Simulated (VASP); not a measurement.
# TiC in VASP: further runs, part 2 of 3

VASP 6.6.1.

### Step 3. Single point, HSE06

Contents of POSCAR:

```
TiC
1.0
    0.0000000000      2.1657188437      2.1657188437
    2.1657188437      0.0000000000      2.1657188437
    2.1657188437      2.1657188437      0.0000000000
Ti C
1 1
Direct
    0.0000000000      0.0000000000      0.0000000000
    0.5000000000      0.5000000000      0.5000000000
```

Contents of INCAR.step1:

```
SYSTEM = TiC
PREC = Accurate ; ENCUT = 520
EDIFF = 1E-5 ; ISMEAR = -1
SIGMA = 0.05 ; LREAL = .False.
LASPH = .True. ; NELM = 60
ALGO = Normal ; ISIF = 2
LWAVE = .True. ; LCHARG = .False.
GGA = PE ; NBANDS = 15
```

Contents of INCAR.step2:

```
SYSTEM = TiC
PREC = Accurate ; ENCUT = 520
EDIFF = 1E-6 ; ISMEAR = -1
SIGMA = 0.05 ; LREAL = .False.
LASPH = .True. ; NELM = 60
ALGO = Normal ; ISIF = 2
LWAVE = .False. ; LCHARG = .False.
GGA = PE ; LHFCALC = .True.
HFSCREEN = 0.2079 ; PRECFOCK = Normal
ISTART = 1 ; NBANDS = 15
```

Contents of KPOINTS:

```
regular mesh
0
Gamma
  8 8 8
  0 0 0
```

Potentials or basis: VASP PAW PBE potentials, release 64 (Ti_sv, C).

Started as:

```sh
cat potpaw_PBE.64/Ti_sv/POTCAR potpaw_PBE.64/C/POTCAR > POTCAR
cp INCAR.step1 INCAR
mpirun -np 1 vasp_std > vasp.out
cp INCAR.step2 INCAR
mpirun -np 1 vasp_std > vasp.out
```

OUTCAR:

```text
SYSTEM = TiC
   PREC = Accurate
   ENCUT = 520
   EDIFF = 1E-6
   ISMEAR = -1
   LREAL = .False.
   LASPH = .True.
   NELM = 60
   ISIF = 2
   GGA = PE
   LHFCALC = .True.
   HFSCREEN = 0.2079
   PRECFOCK = Normal
   ISTART = 1

 ion  position               nearest neighbor table
   1  0.000  0.000  0.000-   2 2.17   2 2.17   2 2.17   2 2.17   2 2.17   2 2.17
   2  0.500  0.500  0.500-   1 2.17   1 2.17   1 2.17   1 2.17   1 2.17   1 2.17

  LATTYP: Found a face centered cubic cell.
 ALAT       =     4.3314376874

  Lattice vectors:

 A1 = (   0.0000000000,   2.1657188437,   2.1657188437)
 A2 = (   2.1657188437,   0.0000000000,   2.1657188437)
 A3 = (   2.1657188437,   2.1657188437,   0.0000000000)

Analysis of symmetry for initial positions (statically):
=====================================================================
 Subroutine PRICEL returns:
 Original cell was already a primitive cell.

 Routine SETGRP: Setting up the symmetry group for a
 face centered cubic supercell.

 Subroutine GETGRP returns: Found 48 space group operations
 (whereof 48 operations were pure point group operations)
 out of a pool of 48 trial point group operations.

The static configuration has the point symmetry O_h .

Analysis of symmetry for dynamics (positions and initial velocities):
=====================================================================
 Subroutine PRICEL returns:
 Original cell was already a primitive cell.

 Routine SETGRP: Setting up the symmetry group for a
 face centered cubic supercell.

 Subroutine GETGRP returns: Found 48 space group operations
 (whereof 48 operations were pure point group operations)
 out of a pool of 48 trial point group operations.

The dynamic configuration has the point symmetry O_h .

 Subroutine INISYM returns: Found 48 space group operations
 (whereof 48 operations are pure point group operations),
 and found     1 'primitive' translations

----------------------------------------------------------------------------------------

                                     Primitive cell

  volume of cell :      20.3159

  direct lattice vectors                    reciprocal lattice vectors
     0.000000000  2.165718844  2.165718844    -0.230870227  0.230870227  0.230870227
     2.165718844  0.000000000  2.165718844     0.230870227 -0.230870227  0.230870227
     2.165718844  2.165718844  0.000000000     0.230870227  0.230870227 -0.230870227

  length of vectors
     3.062788961  3.062788961  3.062788961     0.399878962  0.399878962  0.399878962

  position of ions in fractional coordinates (direct lattice)
     0.000000000  0.000000000  0.000000000
     0.500000000  0.500000000  0.500000000

  ion indices of the primitive-cell ions
   primitive index   ion index
                 1           1
                 2           2

----------------------------------------------------------------------------------------

 KPOINTS: regular mesh

Automatic generation of k-mesh.
 Grid dimensions read from file:
 generate k-points for:    8    8    8

 Generating k-lattice:

  Cartesian coordinates                     Fractional coordinates (reciprocal lattice)
[... 49 lines left out ...]
   NGXF,Y,Z  is equivalent  to a cutoff of  26.05, 26.05, 26.05 a.u.
 SYSTEM =  TiC
   PREC   = accura    normal or accurate (medium, high low for compatibility)
   ISTART =      1    job   : 0-new  1-cont  2-samecut
   ICHARG =      0    charge: 1-file 2-atom 10-const
   ISPIN  =      1    spin polarized calculation?
   LNONCOLLINEAR =      F non collinear calculations
   LSORBIT =      F    spin-orbit coupling
   LASPH  =      T    aspherical Exc in radial PAW
   ENCUT  =  520.0 eV  38.22 Ry    6.18 a.u.   5.69  5.69  5.69*2*pi/ulx,y,z
   NELM   =     60;   NELMIN=  2; NELMDL=  0     # of ELM steps
   EDIFF  = 0.1E-05   stopping-criterion for ELM
   LREAL  =      F    real-space projection
   EDIFFG = 0.1E-04   stopping-criterion for IOM
   NSW    =      0    number of steps for IOM
   IBRION =     -1    ionic relax: 0-MD 1-quasi-New 2-CG
   NFREE  =      0    steps in history (QN), initial steepest desc. (CG)
   ISIF   =      2    stress and relaxation
   ISYM   =      3    0-nonsym 1-usesym 2-fastsym
   POTIM  = 0.5000    time-step for ionic-motion
   TEBEG  =    0.0;   TEEND  =   0.0 temperature during run
   PSTRESS=    0.0 pullay stress
   NELECT =      16.0000    total number of electrons
   NUPDOWN=      -1.0000    fix difference up-down
   EMIN   =  10.00;   EMAX   =-10.00  energy-range for DOS
   EFERMI =   0.00;   METHOD = LEGACY
   ISMEAR =    -1;   SIGMA  =   0.05  broadening in eV -4-tet -1-fermi 0-gaus
   EFERMI_NEDOS =   21; number of points for ismear=-14 and -15
   IALGO  =     38    algorithm
   IMIX   =      1    mixing-type and parameters
     AMIX     =   0.40;   BMIX     =  1.00
     AMIX_MAG =   1.60;   BMIX_MAG =  1.00
  volume/ion in A,a.u.               =      10.16        68.55
  Fermi-wavevector in a.u.,A,eV,Ry     =   1.511829  2.856943 31.097854  2.285628
  Thomas-Fermi vector in A             =   2.621834
   LORBIT       =      0    0 simple, 1 ext, 2 COOP (PROOUT), +10 PAW based schemes
   GGA     = PE    functional components
   LHFCALC =     T    Hartree Fock is set to
   PRECFOCK=normal    Normal, Fast or Accurate (Low or Medium for compatibility)
   ENCUT4O =  -1.0   cutoff for four orbital integrals eV
   NKREDX  =     1    reduce k-point grid by
   NKREDY  =     1    reduce k-point grid by
   NKREDZ  =     1    reduce k-point grid by
   AEXX    =    0.2500 exact exchange contribution
   HFSCREEN=    0.2079 screening length (either q_TF or 0.3 A-1)
   HFSCREENC=   0.2079 screening length for correlation (either q_TF or 0.3 A-1)
   ENCUTFOCK=  -1.0 apply spherical cutoff to Coloumb kernel
   IVDW    =     0    specifies the selected vdW correction
   LEPSILON=     F    determine dielectric tensor
   LRPA    =     F    only Hartree local field effects (RPA)
 non-spin polarized calculation
  energy-cutoff  :      520.00
  volume of cell :       20.32
 maximum number of plane-waves:       568
  NGX = 18; NGY = 18; NGZ = 18

 number of electron      16.0000000 magnetization

 Free energy of the ion-electron system (eV)
  ---------------------------------------------------
  ext. energy  EPLUGINS =         0.00000000
  ---------------------------------------------------
  free energy    TOTEN  =       -22.03130839 eV

  energy without entropy =      -22.03075491  energy(sigma->0) =      -22.03103165

 E-fermi :   9.2972     XC(G=0): -10.3887

 val. band max:        9.1165067964   @ k =   0.5000   0.5000   0.0000
 cond. band min:       9.4837133014   @ k =   0.1250   0.1250   0.0000
 fundamental gap:      0.3672065050
 Fermi energy:         9.2972114234

 k-point     1 :       0.0000    0.0000    0.0000
  band No.  band energies     occupation
      1     -52.0726      2.00000
      2     -26.4385      2.00000
      3     -26.4385      2.00000
      4     -26.4385      2.00000
      5      -4.9059      2.00000
      6      10.6612      0.00000
      7      10.6612      0.00000
      8      10.6612      0.00000
      9      11.2203      0.00000
     10      11.2203      0.00000
     11      11.2203      0.00000
     12      11.3860      0.00000
     13      11.3860      0.00000
     14      20.8706      0.00000
[... 401 lines left out ...]
      2     -26.9009      2.00000
      3     -26.6307      2.00000
      4     -26.5338      2.00000
      5      -1.3612      2.00000
      6       3.6089      2.00000
      7       5.7025      2.00000
      8       6.2802      2.00000
      9      12.8514      0.00000
     10      13.0961      0.00000
     11      14.2143      0.00000
     12      16.7672      0.00000
     13      17.2057      0.00000
     14      21.2987      0.00000
     15      24.6793      0.00000

 [... further k-points ...]

------------------------ aborting loop because EDIFF is reached ----------------------------------------

  FORCE on cell =-STRESS in cart. coord.  units (eV):
  Direction    XX          YY          ZZ          XY          YZ          ZX
  --------------------------------------------------------------------------------------
  -------------------------------------------------------------------------------------
  Total       -0.6218311     -0.6218311     -0.6218311     -0.0000000      0.0000000     -0.0000000
  in kB      -49.0395864    -49.0395864    -49.0395864     -0.0000000      0.0000000     -0.0000000
  external PRESSURE =     -49.0395864 kB  Pullay stress =       0.0000000 kB

 VOLUME and BASIS-vectors are now :
 -----------------------------------------------------------------------------
  energy-cutoff  :      520.00
  volume of cell :       20.32
      direct lattice vectors                 reciprocal lattice vectors
     0.000000000  2.165718844  2.165718844    -0.230870227  0.230870227  0.230870227
     2.165718844  0.000000000  2.165718844     0.230870227 -0.230870227  0.230870227
     2.165718844  2.165718844  0.000000000     0.230870227  0.230870227 -0.230870227

 POSITION                                       TOTAL-FORCE (eV/Angst)
 -----------------------------------------------------------------------------------
      0.00000      0.00000      0.00000         0.000000     -0.000000      0.000000
      2.16572      2.16572      2.16572        -0.000000      0.000000     -0.000000
 -----------------------------------------------------------------------------------
    total drift:                               -0.000000     -0.000000     -0.000000

  FREE ENERGIE OF THE ION-ELECTRON SYSTEM (eV)
  ---------------------------------------------------
  free  energy   TOTEN  =       -22.0313083852 eV

  energy  without entropy=      -22.0307549057  energy(sigma->0) =      -22.03103165
```

Run time: 2.2 h. Hardware: 1 thread of Oxide Virtual Turin-like, shared host; peak memory 0.23 GiB.

Results:

* Free energy: -22.0313 eV
* Pressure: -4.9 GPa
* Band gap on the k mesh: zero (bands 8 and 9 overlap by 1.73 eV)

Levels at points of the mesh, in eV from the Fermi level:
```csv
k point,band 6,band 7,band 8,band 9,band 10,band 11
"(0.00, 0.00, 0.00)",1.36,1.36,1.36,1.92,1.92,1.92
"(0.50, 0.00, 0.00)",-6.80,-3.46,-3.46,4.00,4.00,5.28
"(0.50, 0.50, 0.00)",-4.22,-1.46,-0.18,-0.18,3.27,4.69
```

Caveat: the cell stands under tension; the PAW data sets were made with another functional, which shifts forces and pressure a little.

(Part 2 of 3 ends here.)

The gap in the log of VASP goes by the Fermi energy; the results here count the filled bands.